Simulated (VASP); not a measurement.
# Al3Cu (Cmmm) in VASP: single point with PBE

Aim: the single point of Al3Cu with PBE.

Program: VASP 6.6.1. These are calculated values, not measurements. Logs are shortened: lines on timing, memory, paths and dates and some standing lists are left out, and cuts for length are marked.

### Step 1. The cell of the first run

Symmetry: Cmmm, No. 65, orthorhombic system. The conventional cell has a = 5.525 Å, b = 7.814 Å, c = 2.763 Å, α = 90.00°, β = 90.00°, γ = 90.00°. Within 3.6 Å of Al (site symmetry 2/m) lie 8 Al at 2.76 Å and 4 Cu at 2.76 Å. Within 3.6 Å of Al (site symmetry mmm) lie 10 Al at 2.76 Å and 2 Cu at 2.76 Å. Within 3.6 Å of Cu (site symmetry mmm) lie 2 Cu at 2.76 Å and 10 Al at 2.76 Å.

### Step 2. Single point, PBE

The input, INCAR:

```
ALGO = Fast ; EDIFF = 1E-6
ENCUT = 520 ; GGA = PE
ISIF = 2 ; ISMEAR = 0
LASPH = True ; LCHARG = False
LREAL = False ; LWAVE = False
NBANDS = 18 ; NELM = 80
PREC = Accurate ; SIGMA = 0.1
```

The input, KPOINTS:

```
k-points
0
Gamma
  4 4 6
```

The input, POSCAR:

```
Al3Cu
1.0
    2.7626357900     -3.9069570100      0.0000000000
    2.7626357900      3.9069570100      0.0000000000
    0.0000000000      0.0000000000      2.7626357900
Al Cu
3 1
Direct
    0.0000000000      0.5000000000      0.0000000000
    0.5000000000      0.0000000000      0.0000000000
    0.5000000000      0.5000000000      0.5000000000
    0.0000000000      0.0000000000      0.5000000000
```

Potentials or basis: VASP PAW PBE potentials, release 64 (Al, Cu).

Started as:

```
$ cat potpaw_PBE.64/Al/POTCAR potpaw_PBE.64/Cu/POTCAR > POTCAR
$ mpirun -np 1 vasp_std > vasp.out
```

OUTCAR:

```text
EDIFF = 1E-6
   ENCUT = 520
   GGA = PE
   ISIF = 2
   ISMEAR = 0
   LASPH = True
   LREAL = False
   NELM = 80
   PREC = Accurate

 ion  position               nearest neighbor table
   1  0.000  0.500  0.000-   2 2.76   2 2.76   4 2.76   3 2.76   4 2.76   4 2.76   4 2.76   3 2.76
                             3 2.76   3 2.76
   2  0.500  0.000  0.000-   1 2.76   1 2.76   4 2.76   3 2.76   4 2.76   3 2.76   3 2.76   4 2.76
                             4 2.76   3 2.76
   3  0.500  0.500  0.500-   4 2.76   4 2.76   1 2.76   1 2.76   2 2.76   2 2.76   2 2.76   1 2.76
                             1 2.76   2 2.76
   4  0.000  0.000  0.500-   3 2.76   3 2.76   1 2.76   1 2.76   2 2.76   1 2.76   1 2.76   2 2.76
                             2 2.76   2 2.76

  LATTYP: Found a base centered orthorhombic cell.
 ALAT       =     5.5252715800
 B/A-ratio  =     1.4142135652
 C/A-ratio  =     0.5000000000

  Lattice vectors:

 A1 = (   2.7626357900,  -3.9069570100,   0.0000000000)
 A2 = (   2.7626357900,   3.9069570100,   0.0000000000)
 A3 = (   0.0000000000,   0.0000000000,   2.7626357900)

Analysis of symmetry for initial positions (statically):
=====================================================================
 Subroutine PRICEL returns:
 Original cell was already a primitive cell.

 Routine SETGRP: Setting up the symmetry group for a
 base centered orthorhombic supercell.

 Subroutine GETGRP returns: Found  8 space group operations
 (whereof  8 operations were pure point group operations)
 out of a pool of  8 trial point group operations.

The static configuration has the point symmetry D_2h.

Analysis of symmetry for dynamics (positions and initial velocities):
=====================================================================
 Subroutine PRICEL returns:
 Original cell was already a primitive cell.

 Routine SETGRP: Setting up the symmetry group for a
 base centered orthorhombic supercell.

 Subroutine GETGRP returns: Found  8 space group operations
 (whereof  8 operations were pure point group operations)
 out of a pool of  8 trial point group operations.

The dynamic configuration has the point symmetry D_2h.

 Subroutine INISYM returns: Found  8 space group operations
 (whereof  8 operations are pure point group operations),
 and found     1 'primitive' translations

----------------------------------------------------------------------------------------

                                     Primitive cell

  volume of cell :      59.6370

  direct lattice vectors                    reciprocal lattice vectors
     2.762635790 -3.906957010  0.000000000     0.180986579 -0.127976837  0.000000000
     2.762635790  3.906957010  0.000000000     0.180986579  0.127976837  0.000000000
     0.000000000  0.000000000  2.762635790     0.000000000  0.000000000  0.361973158

  length of vectors
     4.785025558  4.785025558  2.762635790     0.221662384  0.221662384  0.361973158

  position of ions in fractional coordinates (direct lattice)
     0.000000000  0.500000000  0.000000000
     0.500000000  0.000000000  0.000000000
     0.500000000  0.500000000  0.500000000
     0.000000000  0.000000000  0.500000000

  ion indices of the primitive-cell ions
   primitive index   ion index
                 1           1
                 2           2
                 3           3
                 4           4

----------------------------------------------------------------------------------------

 KPOINTS: k-points

Automatic generation of k-mesh.
 Grid dimensions read from file:
 generate k-points for:    4    4    6

 Generating k-lattice:

  Cartesian coordinates                     Fractional coordinates (reciprocal lattice)
     0.045246645 -0.031994209  0.000000000     0.250000000  0.000000000  0.000000000
     0.045246645  0.031994209  0.000000000     0.000000000  0.250000000  0.000000000
     0.000000000  0.000000000  0.060328860     0.000000000  0.000000000  0.166666667

  Length of vectors
     0.055415596  0.055415596  0.060328860

  Shift w.r.t. Gamma in fractional coordinates (k-lattice)
     0.000000000  0.000000000  0.000000000

 Subroutine IBZKPT returns following result:
 ===========================================

 Found     28 irreducible k-points:

 Following reciprocal coordinates:
            Coordinates               Weight
  0.000000  0.000000  0.000000      1.000000
  0.250000  0.000000  0.000000      4.000000
  0.500000  0.000000  0.000000      2.000000
  0.250000  0.250000  0.000000      2.000000
  0.500000  0.250000  0.000000      4.000000
 -0.250000  0.250000  0.000000      2.000000
[... 16 lines left out ...]
  0.250000  0.000000  0.500000      4.000000
  0.500000  0.000000  0.500000      2.000000
 [... further k-points ...]
   k-points           NKPTS =     28   k-points in BZ     NKDIM =     28   number of bands    NBANDS=     18
   number of dos      NEDOS =    301   number of ions     NIONS =      4
   total plane-waves  NPLWV =  31104
   dimension x,y,z NGX =    36 NGY =   36 NGZ =   24
   dimension x,y,z NGXF=    72 NGYF=   72 NGZF=   48
   ions per type =               3   1
   NGX,Y,Z   is equivalent  to a cutoff of  12.51, 12.51, 14.44 a.u.
   NGXF,Y,Z  is equivalent  to a cutoff of  25.01, 25.01, 28.88 a.u.
 SYSTEM =  unknown system
   PREC   = accura    normal or accurate (medium, high low for compatibility)
   ISTART =      0    job   : 0-new  1-cont  2-samecut
   ICHARG =      2    charge: 1-file 2-atom 10-const
   ISPIN  =      1    spin polarized calculation?
   LNONCOLLINEAR =      F non collinear calculations
   LSORBIT =      F    spin-orbit coupling
   LASPH  =      T    aspherical Exc in radial PAW
   ENCUT  =  520.0 eV  38.22 Ry    6.18 a.u.   8.90  8.90  5.14*2*pi/ulx,y,z
   NELM   =     80;   NELMIN=  2; NELMDL= -5     # of ELM steps
   EDIFF  = 0.1E-05   stopping-criterion for ELM
   LREAL  =      F    real-space projection
   EDIFFG = 0.1E-04   stopping-criterion for IOM
   NSW    =      0    number of steps for IOM
   IBRION =     -1    ionic relax: 0-MD 1-quasi-New 2-CG
   NFREE  =      0    steps in history (QN), initial steepest desc. (CG)
   ISIF   =      2    stress and relaxation
   ISYM   =      2    0-nonsym 1-usesym 2-fastsym
   POTIM  = 0.5000    time-step for ionic-motion
   TEBEG  =    0.0;   TEEND  =   0.0 temperature during run
   PSTRESS=    0.0 pullay stress
   NELECT =      20.0000    total number of electrons
   NUPDOWN=      -1.0000    fix difference up-down
   EMIN   =  10.00;   EMAX   =-10.00  energy-range for DOS
   EFERMI =   0.00;   METHOD = LEGACY
   ISMEAR =     0;   SIGMA  =   0.10  broadening in eV -4-tet -1-fermi 0-gaus
   EFERMI_NEDOS =   21; number of points for ismear=-14 and -15
   IALGO  =     68    algorithm
   IMIX   =      4    mixing-type and parameters
     AMIX     =   0.40;   BMIX     =  1.00
     AMIX_MAG =   1.60;   BMIX_MAG =  1.00
  volume/ion in A,a.u.               =      14.91       100.61
  Fermi-wavevector in a.u.,A,eV,Ry     =   1.137399  2.149373 17.601539  1.293677
  Thomas-Fermi vector in A             =   2.274104
   LORBIT       =      0    0 simple, 1 ext, 2 COOP (PROOUT), +10 PAW based schemes
   GGA     = PE    functional components
   LHFCALC =     F    Hartree Fock is set to
   AEXX    =    0.0000 exact exchange contribution
   IVDW    =     0    specifies the selected vdW correction
   LEPSILON=     F    determine dielectric tensor
   LRPA    =     F    only Hartree local field effects (RPA)
 non-spin polarized calculation
 RMM-DIIS sequential band-by-band and
 Gauss-broadening in eV      SIGMA  =   0.10
  energy-cutoff  :      520.00
  volume of cell :       59.64
 maximum number of plane-waves:      1644
   NGX = 17   NGY = 17   NGZ = 11

 number of electron      20.0000014 magnetization

 Free energy of the ion-electron system (eV)
  ---------------------------------------------------
  ext. energy  EPLUGINS =         0.00000000
  ---------------------------------------------------
  free energy    TOTEN  =       -15.10329951 eV

  energy without entropy =      -15.09405712  energy(sigma->0) =      -15.09867832

 E-fermi :   8.4123     XC(G=0): -10.7971

 val. band max:        8.2476910369   @ k =   0.5000   0.0000   0.5000
 cond. band min:       8.4269577913   @ k =   0.5000   0.5000   0.3333
 fundamental gap:      0.1792667544
 Fermi energy:         8.4123434197

 k-point     1 :       0.0000    0.0000    0.0000
  band No.  band energies     occupation
      1      -2.8721      2.00000
      2       3.0451      2.00000
      3       3.7341      2.00000
      4       3.8170      2.00000
      5       4.2747      2.00000
      6       4.3661      2.00000
[... 10 lines left out ...]
     17      20.6853      0.00000
     18      20.7354      0.00000

 k-point     2 :       0.2500    0.0000    0.0000
  band No.  band energies     occupation
      1      -2.4259      2.00000
      2       1.1023      2.00000
      3       3.2967      2.00000
      4       3.9296      2.00000
      5       4.3301      2.00000
      6       4.7364      2.00000
[... 10 lines left out ...]
     17      18.7859      0.00000
     18      19.2103      0.00000

 k-point     3 :       0.5000    0.0000    0.0000
  band No.  band energies     occupation
      1      -1.3713      2.00000
      2      -0.7306      2.00000
      3       3.1401      2.00000
      4       3.8237      2.00000
      5       4.2579      2.00000
      6       4.5598      2.00000
[... 10 lines left out ...]
     17      17.1549      0.00000
     18      18.0752      0.00000

 k-point     4 :       0.2500    0.2500    0.0000
  band No.  band energies     occupation
      1      -1.7055      2.00000
      2       0.4159      2.00000
      3       1.1703      2.00000
      4       4.2721      2.00000
      5       4.4817      2.00000
      6       4.6471      2.00000
[... 10 lines left out ...]
     17      17.8599      0.00000
     18      18.1601      0.00000

 k-point     5 :       0.5000    0.2500    0.0000
  band No.  band energies     occupation
      1      -1.2870      2.00000
      2      -0.0399      2.00000
      3       1.3446      2.00000
      4       3.9060      2.00000
      5       4.5065      2.00000
      6       4.5567      2.00000
[... 10 lines left out ...]
     17      16.6184      0.00000
     18      17.7367      0.00000

 k-point     6 :      -0.2500    0.2500    0.0000
  band No.  band energies     occupation
      1      -2.2741      2.00000
      2       1.8131      2.00000
      3       2.3674      2.00000
      4       3.1154      2.00000
      5       4.4820      2.00000
      6       4.5527      2.00000
[... 10 lines left out ...]
     17      17.0665      0.00000
     18      19.1872      0.00000

 k-point     7 :       0.5000    0.5000    0.0000
  band No.  band energies     occupation
      1      -0.6846      2.00000
      2      -0.3859      2.00000
      3       1.9379      2.00000
      4       2.1312      2.00000
      5       4.5015      2.00000
      6       4.5024      2.00000
[... 10 lines left out ...]
     17      17.5629      0.00000
     18      17.8360      0.00000

 k-point     8 :       0.0000    0.0000    0.1667
  band No.  band energies     occupation
      1      -2.3324      2.00000
      2       3.3779      2.00000
      3       4.0880      2.00000
      4       4.1453      2.00000
      5       4.3806      2.00000
      6       4.4755      2.00000
[... 10 lines left out ...]
     17      17.4317      0.00000
     18      17.4552      0.00000
[... 229 lines left out ...]
     17      15.3439      0.00000
     18      15.6111      0.00000

 k-point    20 :      -0.2500    0.2500    0.3333
  band No.  band energies     occupation
      1      -0.1663      2.00000
      2       3.5884      2.00000
      3       3.7281      2.00000
      4       4.1031      2.00000
      5       4.5177      2.00000
      6       4.7426      2.00000
[... 10 lines left out ...]
     17      15.3164      0.00000
     18      16.0343      0.00000

 k-point    21 :       0.5000    0.5000    0.3333
  band No.  band energies     occupation
      1       1.2789      2.00000
      2       1.6727      2.00000
      3       3.4767      2.00000
      4       4.1140      2.00000
      5       4.6263      2.00000
      6       4.7222      2.00000
[... 10 lines left out ...]
     17      14.4705      0.00000
     18      18.0912      0.00000

 k-point    22 :       0.0000    0.0000    0.5000
  band No.  band energies     occupation
      1       1.7504      2.00000
      2       1.8816      2.00000
      3       4.0884      2.00000
      4       4.2348      2.00000
      5       4.4211      2.00000
      6       4.7723      2.00000
[... 10 lines left out ...]
     17      11.8341      0.00000
     18      12.3975      0.00000

 k-point    23 :       0.2500    0.0000    0.5000
  band No.  band energies     occupation
      1       2.1859      2.00000
      2       2.1862      2.00000
      3       4.0523      2.00000
      4       4.2608      2.00000
      5       4.3330      2.00000
      6       4.7652      2.00000
[... 10 lines left out ...]
     17      13.7402      0.00000
     18      14.6935      0.00000

 k-point    24 :       0.5000    0.0000    0.5000
  band No.  band energies     occupation
      1       2.6423      2.00000
      2       3.3637      2.00000
      3       3.4384      2.00000
      4       4.0885      2.00000
      5       4.1322      2.00000
      6       4.6823      2.00000
[... 10 lines left out ...]
     17      14.0504      0.00000
     18      16.5935      0.00000

 [... further k-points ...]
[... 5 lines left out ...]
  --------------------------------------------------------------------------------------
  -------------------------------------------------------------------------------------
  Total       -0.4463986      0.9373331      1.7971616     -0.0000000      0.0000000      0.0000000
  in kB      -11.9927158     25.1819073     48.2816168     -0.0000000      0.0000000      0.0000000
  external PRESSURE =      20.4902694 kB  Pullay stress =       0.0000000 kB

 VOLUME and BASIS-vectors are now :
 -----------------------------------------------------------------------------
  energy-cutoff  :      520.00
  volume of cell :       59.64
      direct lattice vectors                 reciprocal lattice vectors
     2.762635790 -3.906957010  0.000000000     0.180986579 -0.127976837  0.000000000
     2.762635790  3.906957010  0.000000000     0.180986579  0.127976837  0.000000000
     0.000000000  0.000000000  2.762635790     0.000000000  0.000000000  0.361973158

 POSITION                                       TOTAL-FORCE (eV/Angst)
 -----------------------------------------------------------------------------------
      1.38132      1.95348      0.00000         0.000000      0.000000      0.000000
      1.38132     -1.95348      0.00000         0.000000     -0.000000      0.000000
      2.76264      0.00000      1.38132         0.000000      0.000000      0.000000
      0.00000      0.00000      1.38132         0.000000      0.000000      0.000000
 -----------------------------------------------------------------------------------
    total drift:                               -0.000000     -0.000000      0.000000

  FREE ENERGIE OF THE ION-ELECTRON SYSTEM (eV)
  ---------------------------------------------------
  free  energy   TOTEN  =       -15.1032995148 eV

  energy  without entropy=      -15.0940571193  energy(sigma->0) =      -15.09867832
```

It took 53 s on 1 thread of Intel Xeon 8259CL, shared host; peak memory 0.18 GiB.

Results:

```
Free energy            : -15.1033 eV
Pressure               : 2.0 GPa
Band gap on the k mesh : zero (band 10 reaches 11.25 eV, above the bottom of band 11 at 6.42 eV)
```

Caveat: the k points lie up to 0.38 Å⁻¹ apart.
